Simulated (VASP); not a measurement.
# Ni (Fm-3m) in VASP: single point with PBE

Aim: the single point of Ni with PBE.

All numbers are computed with VASP 6.6.1; they aren't measurements. Logs are shortened: lines on timing, memory, paths and dates and some standing lists are left out, and cuts for length are marked.

## (1) The cell of the first run

Symmetry: Fm-3m, No. 225, cubic system. The conventional cell has a = 3.557 Å, b = 3.557 Å, c = 3.557 Å, α = 90.00°, β = 90.00°, γ = 90.00°. Within 3.3 Å of Ni (site symmetry m-3m) lie 12 Ni at 2.52 Å.

## (2) Single point, PBE (11.25 Å³/atom)

INCAR reads:

```
  PREC = Accurate
  ENCUT = 520
  EDIFF = 1E-7
  ISMEAR = 0
  SIGMA = 0.05
  LREAL = F
  LASPH = T
  NELM = 100
  ALGO = Normal
  ISIF = 2
  LWAVE = F
  LCHARG = F
  GGA = PE
  NBANDS = 11
```

KPOINTS reads:

```
regular mesh
0
Gamma
  22 22 22
```

POSCAR reads:

```
Ni
1.0
    0.0000000000      1.7785327272      1.7785327272
    1.7785327272      0.0000000000      1.7785327272
    1.7785327272      1.7785327272      0.0000000000
Ni
1
Direct
    0.0000000000      0.0000000000      0.0000000000
```

Potentials or basis: VASP PAW PBE potentials, release 64 (Ni).

Launch:

```console
$ cat potpaw_PBE.64/Ni/POTCAR > POTCAR
$ mpirun -np 1 vasp_std > vasp.out
```

OUTCAR:

```text
PREC = Accurate
   ENCUT = 520
   EDIFF = 1E-7
   ISMEAR = 0
   LREAL = F
   LASPH = T
   NELM = 100
   ISIF = 2
   GGA = PE

 ion  position               nearest neighbor table
   1  0.000  0.000  0.000-

  LATTYP: Found a face centered cubic cell.
 ALAT       =     3.5570654544

  Lattice vectors:

 A1 = (   0.0000000000,   1.7785327272,   1.7785327272)
 A2 = (   1.7785327272,   0.0000000000,   1.7785327272)
 A3 = (   1.7785327272,   1.7785327272,   0.0000000000)

Analysis of symmetry for initial positions (statically):
=====================================================================
 Subroutine PRICEL returns:
 Original cell was already a primitive cell.

 Routine SETGRP: Setting up the symmetry group for a
 face centered cubic supercell.

 Subroutine GETGRP returns: Found 48 space group operations
 (whereof 48 operations were pure point group operations)
 out of a pool of 48 trial point group operations.

The static configuration has the point symmetry O_h .

Analysis of symmetry for dynamics (positions and initial velocities):
=====================================================================
 Subroutine PRICEL returns:
 Original cell was already a primitive cell.

 Routine SETGRP: Setting up the symmetry group for a
 face centered cubic supercell.

 Subroutine GETGRP returns: Found 48 space group operations
 (whereof 48 operations were pure point group operations)
 out of a pool of 48 trial point group operations.

The dynamic configuration has the point symmetry O_h .

 Subroutine INISYM returns: Found 48 space group operations
 (whereof 48 operations are pure point group operations),
 and found     1 'primitive' translations

----------------------------------------------------------------------------------------

                                     Primitive cell

  volume of cell :      11.2516

  direct lattice vectors                    reciprocal lattice vectors
     0.000000000  1.778532727  1.778532727    -0.281130615  0.281130615  0.281130615
     1.778532727  0.000000000  1.778532727     0.281130615 -0.281130615  0.281130615
     1.778532727  1.778532727  0.000000000     0.281130615  0.281130615 -0.281130615

  length of vectors
     2.515225104  2.515225104  2.515225104     0.486932509  0.486932509  0.486932509

  position of ions in fractional coordinates (direct lattice)
     0.000000000  0.000000000  0.000000000

  ion indices of the primitive-cell ions
   primitive index   ion index
                 1           1

----------------------------------------------------------------------------------------

 KPOINTS: regular mesh

Automatic generation of k-mesh.
 Grid dimensions read from file:
 generate k-points for:   22   22   22

 Generating k-lattice:

  Cartesian coordinates                     Fractional coordinates (reciprocal lattice)
    -0.012778664  0.012778664  0.012778664     0.045454545  0.000000000  0.000000000
     0.012778664 -0.012778664  0.012778664     0.000000000  0.045454545  0.000000000
     0.012778664  0.012778664 -0.012778664     0.000000000  0.000000000  0.045454545

  Length of vectors
     0.022133296  0.022133296  0.022133296

  Shift w.r.t. Gamma in fractional coordinates (k-lattice)
     0.000000000  0.000000000  0.000000000

 Subroutine IBZKPT returns following result:
 ===========================================

 Found    328 irreducible k-points:

 Following reciprocal coordinates:
            Coordinates               Weight
  0.000000  0.000000  0.000000      1.000000
  0.045455  0.000000  0.000000      8.000000
  0.090909  0.000000  0.000000      8.000000
  0.136364  0.000000  0.000000      8.000000
  0.181818  0.000000  0.000000      8.000000
  0.227273  0.000000  0.000000      8.000000
[... 16 lines left out ...]
  0.500000  0.045455  0.000000     24.000000
 -0.454545  0.045455  0.000000     24.000000
 [... further k-points ...]
   k-points           NKPTS =    328   k-points in BZ     NKDIM =    328   number of bands    NBANDS=     11
   number of dos      NEDOS =    301   number of ions     NIONS =      1
   total plane-waves  NPLWV =   8000
   dimension x,y,z NGX =    20 NGY =   20 NGZ =   20
   dimension x,y,z NGXF=    40 NGYF=   40 NGZF=   40
   ions per type =               1
   NGX,Y,Z   is equivalent  to a cutoff of  13.22, 13.22, 13.22 a.u.
   NGXF,Y,Z  is equivalent  to a cutoff of  26.44, 26.44, 26.44 a.u.
 SYSTEM =  unknown system
   PREC   = accura    normal or accurate (medium, high low for compatibility)
   ISTART =      0    job   : 0-new  1-cont  2-samecut
   ICHARG =      2    charge: 1-file 2-atom 10-const
   ISPIN  =      1    spin polarized calculation?
   LNONCOLLINEAR =      F non collinear calculations
   LSORBIT =      F    spin-orbit coupling
   LASPH  =      T    aspherical Exc in radial PAW
   ENCUT  =  520.0 eV  38.22 Ry    6.18 a.u.   4.68  4.68  4.68*2*pi/ulx,y,z
   NELM   =    100;   NELMIN=  2; NELMDL= -5     # of ELM steps
   EDIFF  = 0.1E-06   stopping-criterion for ELM
   LREAL  =      F    real-space projection
   EDIFFG = 0.1E-05   stopping-criterion for IOM
   NSW    =      0    number of steps for IOM
   IBRION =     -1    ionic relax: 0-MD 1-quasi-New 2-CG
   NFREE  =      0    steps in history (QN), initial steepest desc. (CG)
   ISIF   =      2    stress and relaxation
   ISYM   =      2    0-nonsym 1-usesym 2-fastsym
   POTIM  = 0.5000    time-step for ionic-motion
   TEBEG  =    0.0;   TEEND  =   0.0 temperature during run
   PSTRESS=    0.0 pullay stress
   NELECT =      10.0000    total number of electrons
   NUPDOWN=      -1.0000    fix difference up-down
   EMIN   =  10.00;   EMAX   =-10.00  energy-range for DOS
   EFERMI =   0.00;   METHOD = LEGACY
   ISMEAR =     0;   SIGMA  =   0.05  broadening in eV -4-tet -1-fermi 0-gaus
   EFERMI_NEDOS =   21; number of points for ismear=-14 and -15
   IALGO  =     38    algorithm
   IMIX   =      4    mixing-type and parameters
     AMIX     =   0.40;   BMIX     =  1.00
     AMIX_MAG =   1.60;   BMIX_MAG =  1.00
  volume/ion in A,a.u.               =      11.25        75.93
  Fermi-wavevector in a.u.,A,eV,Ry     =   1.573994  2.974417 33.707835  2.477456
  Thomas-Fermi vector in A             =   2.675195
   LORBIT       =      0    0 simple, 1 ext, 2 COOP (PROOUT), +10 PAW based schemes
   GGA     = PE    functional components
   LHFCALC =     F    Hartree Fock is set to
   AEXX    =    0.0000 exact exchange contribution
   IVDW    =     0    specifies the selected vdW correction
   LEPSILON=     F    determine dielectric tensor
   LRPA    =     F    only Hartree local field effects (RPA)
 non-spin polarized calculation
 Gauss-broadening in eV      SIGMA  =   0.05
  energy-cutoff  :      520.00
  volume of cell :       11.25
 maximum number of plane-waves:       316
   NGX =  9   NGY =  9   NGZ =  9

 number of electron      10.0000005 magnetization

 Free energy of the ion-electron system (eV)
  ---------------------------------------------------
  ext. energy  EPLUGINS =         0.00000000
  ---------------------------------------------------
  free energy    TOTEN  =        -5.40373134 eV

  energy without entropy =       -5.39736015  energy(sigma->0) =       -5.40054574

 E-fermi :   8.6951     XC(G=0): -13.0569

 val. band max:        8.6912857611   @ k =   0.4545   0.0909   0.0000
 cond. band min:       8.6954181333   @ k =   0.5000   0.0000   0.0000
 fundamental gap:      0.0041323722
 Fermi energy:         8.6950513401

 k-point     1 :       0.0000    0.0000    0.0000
  band No.  band energies     occupation
      1       0.1118      2.00000
      2       6.9528      2.00000
      3       6.9528      2.00000
      4       6.9528      2.00000
      5       7.9960      2.00000
      6       7.9960      2.00000
      7      32.2604      0.00000
      8      35.9383      0.00000
      9      35.9383      0.00000
     10      35.9383      0.00000
     11      38.8341      0.00000

 k-point     2 :       0.0455    0.0000    0.0000
  band No.  band energies     occupation
      1       0.1909      2.00000
      2       6.9315      2.00000
      3       6.9706      2.00000
      4       6.9706      2.00000
      5       7.9883      2.00000
      6       7.9883      2.00000
      7      32.0242      0.00000
      8      34.7654      0.00000
      9      35.7329      0.00000
     10      35.7329      0.00000
     11      39.1341      0.00000

 k-point     3 :       0.0909    0.0000    0.0000
  band No.  band energies     occupation
      1       0.4260      2.00000
      2       6.8716      2.00000
      3       7.0194      2.00000
      4       7.0194      2.00000
      5       7.9695      2.00000
      6       7.9695      2.00000
      7      30.8549      0.00000
      8      33.5732      0.00000
      9      35.2855      0.00000
     10      35.2856      0.00000
     11      39.8310      0.00000

 k-point     4 :       0.1364    0.0000    0.0000
  band No.  band energies     occupation
      1       0.8105      2.00000
      2       6.7845      2.00000
      3       7.0843      2.00000
      4       7.0843      2.00000
      5       7.9543      2.00000
      6       7.9543      2.00000
      7      28.7653      0.00000
      8      33.1502      0.00000
      9      34.7969      0.00000
     10      34.7969      0.00000
     11      39.9916      0.00000
[... 239 lines left out ...]
 k-point    22 :       0.4545    0.0455    0.0000
  band No.  band energies     occupation
      1       4.4481      2.00000
      2       6.8935      2.00000
      3       6.9657      2.00000
      4       7.8165      2.00000
      5       8.6774      1.38187
      6       8.9854      0.00000
      7      15.4313      0.00000
      8      30.5343      0.00000
      9      32.0463      0.00000
     10      32.8199      0.00000
     11      36.6448      0.00000

 k-point    23 :       0.5000    0.0455    0.0000
  band No.  band energies     occupation
      1       4.5264      2.00000
      2       6.8753      2.00000
      3       6.9423      2.00000
      4       8.0867      2.00000
      5       8.6973      0.94824
      6       9.2790      0.00000
      7      14.6240      0.00000
      8      30.3812      0.00000
      9      32.3477      0.00000
     10      32.4191      0.00000
     11      36.6925      0.00000

 k-point    24 :      -0.4545    0.0455    0.0000
  band No.  band energies     occupation
      1       4.5120      2.00000
      2       6.8835      2.00000
      3       6.9428      2.00000
      4       8.0472      2.00000
      5       8.6585      1.69834
      6       9.2259      0.00000
      7      14.7984      0.00000
      8      30.3027      0.00000
      9      32.2164      0.00000
     10      32.8005      0.00000
     11      36.3531      0.00000

 [... further k-points ...]

------------------------ aborting loop because EDIFF is reached ----------------------------------------

  FORCE on cell =-STRESS in cart. coord.  units (eV):
  Direction    XX          YY          ZZ          XY          YZ          ZX
  --------------------------------------------------------------------------------------
  -------------------------------------------------------------------------------------
  Total       -0.4998894     -0.4998894     -0.4998894      0.0000000      0.0000000      0.0000000
  in kB      -71.1817975    -71.1817975    -71.1817975      0.0000000      0.0000000      0.0000000
  external PRESSURE =     -71.1817975 kB  Pullay stress =       0.0000000 kB

 VOLUME and BASIS-vectors are now :
 -----------------------------------------------------------------------------
  energy-cutoff  :      520.00
  volume of cell :       11.25
      direct lattice vectors                 reciprocal lattice vectors
     0.000000000  1.778532727  1.778532727    -0.281130615  0.281130615  0.281130615
     1.778532727  0.000000000  1.778532727     0.281130615 -0.281130615  0.281130615
     1.778532727  1.778532727  0.000000000     0.281130615  0.281130615 -0.281130615

 POSITION                                       TOTAL-FORCE (eV/Angst)
 -----------------------------------------------------------------------------------
      0.00000      0.00000      0.00000         0.000000      0.000000      0.000000
 -----------------------------------------------------------------------------------
    total drift:                                0.000000      0.000000      0.000000

  FREE ENERGIE OF THE ION-ELECTRON SYSTEM (eV)
  ---------------------------------------------------
  free  energy   TOTEN  =        -5.4037313368 eV

  energy  without entropy=       -5.3973601511  energy(sigma->0) =       -5.40054574
```

Wall time 46 s (1 thread of Intel Xeon 8259CL, shared host); peak memory 0.15 GiB.

What came out:

```yaml
Free_energy: -5.4037 eV
Pressure: -7.1 GPa
Band_gap_on_the_k_mesh: zero (bands 5 and 6 overlap by 0.92 eV)
```

Caveat: the cell stands under tension; the run has no spin polarisation.
